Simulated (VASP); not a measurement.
# Sb (Pm-3m) in VASP: a series of runs

The runs below take Sb through single point, relaxation of cell and atoms, with PBE.

Everything below comes from runs of VASP 6.6.1. Logs are shortened: lines on timing, memory, paths and dates and some standing lists are left out, and cuts for length are marked.

## 1. The cell of the first run

Symmetry: Pm-3m, No. 221, cubic system. The conventional cell has a = 3.168 Å, b = 3.168 Å, c = 3.168 Å, α = 90.00°, β = 90.00°, γ = 90.00°. Sb (site symmetry m-3m) has 6 Sb at 3.17 Å within 4.2 Å.

## 2. Single point, PBE (volume scaled by 1.06)

INCAR reads:

```
SYSTEM = Sb
ALGO = Normal
EDIFF = 1E-7
ENCUT = 520
GGA = PE
ISIF = 2
ISMEAR = -1
LASPH = .TRUE.
LCHARG = .FALSE.
LREAL = .FALSE.
LWAVE = .FALSE.
NBANDS = 8
NELM = 60
PREC = Accurate
SIGMA = 0.05
```

KPOINTS reads:

```
k-points
0
G
  13 13 13
  0 0 0
```

POSCAR reads:

```
Sb
1.0
    3.1680991309      0.0000000000      0.0000000000
    0.0000000000      3.1680991309      0.0000000000
    0.0000000000      0.0000000000      3.1680991309
Sb
1
Direct
    0.0000000000      0.0000000000      0.0000000000
```

Potentials or basis: VASP PAW PBE potentials, release 64 (Sb).

Started as:

```
$ cat potpaw_PBE.64/Sb/POTCAR > POTCAR
$ mpirun -np 1 vasp_std > vasp.out
```

OUTCAR:

```text
SYSTEM = Sb
   EDIFF = 1E-7
   ENCUT = 520
   GGA = PE
   ISIF = 2
   ISMEAR = -1
   LASPH = .TRUE.
   LREAL = .FALSE.
   NELM = 60
   PREC = Accurate

 ion  position               nearest neighbor table
   1  0.000  0.000  0.000-

  LATTYP: Found a simple cubic cell.
 ALAT       =     3.1680991309

  Lattice vectors:

 A1 = (   3.1680991309,   0.0000000000,   0.0000000000)
 A2 = (   0.0000000000,   3.1680991309,   0.0000000000)
 A3 = (   0.0000000000,   0.0000000000,   3.1680991309)

Analysis of symmetry for initial positions (statically):
=====================================================================
 Subroutine PRICEL returns:
 Original cell was already a primitive cell.

 Routine SETGRP: Setting up the symmetry group for a
 simple cubic supercell.

 Subroutine GETGRP returns: Found 48 space group operations
 (whereof 48 operations were pure point group operations)
 out of a pool of 48 trial point group operations.

The static configuration has the point symmetry O_h .

Analysis of symmetry for dynamics (positions and initial velocities):
=====================================================================
 Subroutine PRICEL returns:
 Original cell was already a primitive cell.

 Routine SETGRP: Setting up the symmetry group for a
 simple cubic supercell.

 Subroutine GETGRP returns: Found 48 space group operations
 (whereof 48 operations were pure point group operations)
 out of a pool of 48 trial point group operations.

The dynamic configuration has the point symmetry O_h .

 Subroutine INISYM returns: Found 48 space group operations
 (whereof 48 operations are pure point group operations),
 and found     1 'primitive' translations

----------------------------------------------------------------------------------------

                                     Primitive cell

  volume of cell :      31.7977

  direct lattice vectors                    reciprocal lattice vectors
     3.168099131  0.000000000  0.000000000     0.315646689  0.000000000  0.000000000
     0.000000000  3.168099131  0.000000000     0.000000000  0.315646689  0.000000000
     0.000000000  0.000000000  3.168099131     0.000000000  0.000000000  0.315646689

  length of vectors
     3.168099131  3.168099131  3.168099131     0.315646689  0.315646689  0.315646689

  position of ions in fractional coordinates (direct lattice)
     0.000000000  0.000000000  0.000000000

  ion indices of the primitive-cell ions
   primitive index   ion index
                 1           1

----------------------------------------------------------------------------------------

 KPOINTS: k-points

Automatic generation of k-mesh.
 Grid dimensions read from file:
 generate k-points for:   13   13   13

 Generating k-lattice:

  Cartesian coordinates                     Fractional coordinates (reciprocal lattice)
     0.024280515  0.000000000  0.000000000     0.076923077  0.000000000  0.000000000
     0.000000000  0.024280515  0.000000000     0.000000000  0.076923077  0.000000000
     0.000000000  0.000000000  0.024280515     0.000000000  0.000000000  0.076923077

  Length of vectors
     0.024280515  0.024280515  0.024280515

  Shift w.r.t. Gamma in fractional coordinates (k-lattice)
     0.000000000  0.000000000  0.000000000

 Subroutine IBZKPT returns following result:
 ===========================================

 Found     84 irreducible k-points:

 Following reciprocal coordinates:
            Coordinates               Weight
  0.000000  0.000000  0.000000      1.000000
  0.076923  0.000000  0.000000      6.000000
  0.153846  0.000000  0.000000      6.000000
  0.230769  0.000000  0.000000      6.000000
  0.307692  0.000000  0.000000      6.000000
  0.384615  0.000000  0.000000      6.000000
[... 16 lines left out ...]
  0.307692  0.307692  0.000000     12.000000
  0.384615  0.307692  0.000000     24.000000
 [... further k-points ...]
   k-points           NKPTS =     84   k-points in BZ     NKDIM =     84   number of bands    NBANDS=      8
   number of dos      NEDOS =    301   number of ions     NIONS =      1
   total plane-waves  NPLWV =  13824
   dimension x,y,z NGX =    24 NGY =   24 NGZ =   24
   dimension x,y,z NGXF=    48 NGYF=   48 NGZF=   48
   ions per type =               1
   NGX,Y,Z   is equivalent  to a cutoff of  12.59, 12.59, 12.59 a.u.
   NGXF,Y,Z  is equivalent  to a cutoff of  25.19, 25.19, 25.19 a.u.
 SYSTEM =  Sb
   PREC   = accura    normal or accurate (medium, high low for compatibility)
   ISTART =      0    job   : 0-new  1-cont  2-samecut
   ICHARG =      2    charge: 1-file 2-atom 10-const
   ISPIN  =      1    spin polarized calculation?
   LNONCOLLINEAR =      F non collinear calculations
   LSORBIT =      F    spin-orbit coupling
   LASPH  =      T    aspherical Exc in radial PAW
   ENCUT  =  520.0 eV  38.22 Ry    6.18 a.u.   5.89  5.89  5.89*2*pi/ulx,y,z
   NELM   =     60;   NELMIN=  2; NELMDL= -5     # of ELM steps
   EDIFF  = 0.1E-06   stopping-criterion for ELM
   LREAL  =      F    real-space projection
   EDIFFG = 0.1E-05   stopping-criterion for IOM
   NSW    =      0    number of steps for IOM
   IBRION =     -1    ionic relax: 0-MD 1-quasi-New 2-CG
   NFREE  =      0    steps in history (QN), initial steepest desc. (CG)
   ISIF   =      2    stress and relaxation
   ISYM   =      2    0-nonsym 1-usesym 2-fastsym
   POTIM  = 0.5000    time-step for ionic-motion
   TEBEG  =    0.0;   TEEND  =   0.0 temperature during run
   PSTRESS=    0.0 pullay stress
   NELECT =       5.0000    total number of electrons
   NUPDOWN=      -1.0000    fix difference up-down
   EMIN   =  10.00;   EMAX   =-10.00  energy-range for DOS
   EFERMI =   0.00;   METHOD = LEGACY
   ISMEAR =    -1;   SIGMA  =   0.05  broadening in eV -4-tet -1-fermi 0-gaus
   EFERMI_NEDOS =   21; number of points for ismear=-14 and -15
   IALGO  =     38    algorithm
   IMIX   =      4    mixing-type and parameters
     AMIX     =   0.40;   BMIX     =  1.00
     AMIX_MAG =   1.60;   BMIX_MAG =  1.00
  volume/ion in A,a.u.               =      31.80       214.58
  Fermi-wavevector in a.u.,A,eV,Ry     =   0.883621  1.669802 10.623241  0.780786
  Thomas-Fermi vector in A             =   2.004412
   LORBIT       =      0    0 simple, 1 ext, 2 COOP (PROOUT), +10 PAW based schemes
   GGA     = PE    functional components
   LHFCALC =     F    Hartree Fock is set to
   AEXX    =    0.0000 exact exchange contribution
   IVDW    =     0    specifies the selected vdW correction
   LEPSILON=     F    determine dielectric tensor
   LRPA    =     F    only Hartree local field effects (RPA)
 non-spin polarized calculation
  energy-cutoff  :      520.00
  volume of cell :       31.80
 maximum number of plane-waves:       876
 NGX is ok and might be reduce to    24
   NGX = 11   NGY = 11   NGZ = 11

 number of electron       5.0000001 magnetization

 Free energy of the ion-electron system (eV)
  ---------------------------------------------------
  ext. energy  EPLUGINS =         0.00000000
  ---------------------------------------------------
  free energy    TOTEN  =        -4.08939911 eV

  energy without entropy =       -4.08631587  energy(sigma->0) =       -4.08785749

 E-fermi :   6.4085     XC(G=0):  -9.3548

 val. band max:        6.3973930919   @ k =   0.3077   0.2308   0.1538
 cond. band min:       6.4233300967   @ k =   0.3846   0.3077   0.3077
 fundamental gap:      0.0259370047
 Fermi energy:         6.4085301986

 k-point     1 :       0.0000    0.0000    0.0000
  band No.  band energies     occupation
      1      -5.5602      2.00000
      2       9.4575      0.00000
      3       9.4575      0.00000
      4       9.4575      0.00000
      5      13.2145      0.00000
      6      13.2145      0.00000
      7      14.2328      0.00000
      8      23.6221      0.00000

 k-point     2 :       0.0769    0.0000    0.0000
  band No.  band energies     occupation
      1      -5.4801      2.00000
      2       8.4730      0.00000
      3       9.5349      0.00000
      4       9.5349      0.00000
      5      13.2803      0.00000
      6      13.7450      0.00000
      7      14.8761      0.00000
      8      22.8448      0.00000

 k-point     3 :       0.1538    0.0000    0.0000
  band No.  band energies     occupation
      1      -5.2431      2.00000
      2       6.7189      0.00402
      3       9.7602      0.00000
      4       9.7602      0.00000
      5      13.4763      0.00000
      6      14.1155      0.00000
      7      16.8117      0.00000
      8      21.5616      0.00000

 k-point     4 :       0.2308    0.0000    0.0000
  band No.  band energies     occupation
      1      -4.8610      2.00000
      2       4.9547      2.00000
      3      10.1096      0.00000
      4      10.1096      0.00000
      5      13.7964      0.00000
      6      14.5107      0.00000
      7      18.9805      0.00000
      8      20.2744      0.00000

 k-point     5 :       0.3077    0.0000    0.0000
  band No.  band energies     occupation
      1      -4.3638      2.00000
      2       3.3691      2.00000
      3      10.5354      0.00000
      4      10.5354      0.00000
      5      14.2243      0.00000
      6      15.0388      0.00000
      7      19.1143      0.00000
      8      19.1143      0.00000
[... 177 lines left out ...]
 k-point    22 :       0.4615    0.2308    0.0000
  band No.  band energies     occupation
      1      -2.7154      2.00000
      2       1.9688      2.00000
      3       6.9036      0.00010
      4      11.8835      0.00000
      5      12.0751      0.00000
      6      16.5357      0.00000
      7      18.1759      0.00000
      8      18.2236      0.00000

 k-point    23 :       0.3077    0.3077    0.0000
  band No.  band energies     occupation
      1      -3.1570      2.00000
      2       4.3273      2.00000
      3       4.6696      2.00000
      4      11.6206      0.00000
      5      12.4061      0.00000
      6      15.8480      0.00000
      7      19.9010      0.00000
      8      20.1302      0.00000

 k-point    24 :       0.3846    0.3077    0.0000
  band No.  band energies     occupation
      1      -2.6102      2.00000
      2       3.1917      2.00000
      3       4.9821      2.00000
      4      11.3107      0.00000
      5      12.0378      0.00000
      6      16.4362      0.00000
      7      19.1248      0.00000
      8      19.5294      0.00000

 [... further k-points ...]
[... 5 lines left out ...]
  --------------------------------------------------------------------------------------
  -------------------------------------------------------------------------------------
  Total       -0.5716019     -0.5716019     -0.5716019      0.0000000     -0.0000000      0.0000000
  in kB      -28.8010273    -28.8010273    -28.8010273      0.0000000     -0.0000000      0.0000000
  external PRESSURE =     -28.8010273 kB  Pullay stress =       0.0000000 kB

 VOLUME and BASIS-vectors are now :
 -----------------------------------------------------------------------------
  energy-cutoff  :      520.00
  volume of cell :       31.80
      direct lattice vectors                 reciprocal lattice vectors
     3.168099131  0.000000000  0.000000000     0.315646689  0.000000000  0.000000000
     0.000000000  3.168099131  0.000000000     0.000000000  0.315646689  0.000000000
     0.000000000  0.000000000  3.168099131     0.000000000  0.000000000  0.315646689

 POSITION                                       TOTAL-FORCE (eV/Angst)
 -----------------------------------------------------------------------------------
      0.00000      0.00000      0.00000         0.000000      0.000000      0.000000
 -----------------------------------------------------------------------------------
    total drift:                               -0.000000      0.000000      0.000000

  FREE ENERGIE OF THE ION-ELECTRON SYSTEM (eV)
  ---------------------------------------------------
  free  energy   TOTEN  =        -4.0893991140 eV

  energy  without entropy=       -4.0863158675  energy(sigma->0) =       -4.08785749
```

Wall time 4.2 s (1 thread of Intel Xeon 6975P-C (Granite Rapids), shared host); peak memory 0.14 GiB.

What came out:

```
Free energy : -4.0894 eV
Pressure    : -2.9 GPa
```

Caveat: spin-orbit coupling is left out, which moves the levels of the heavy elements.

(Part 1 of 2 ends here.)
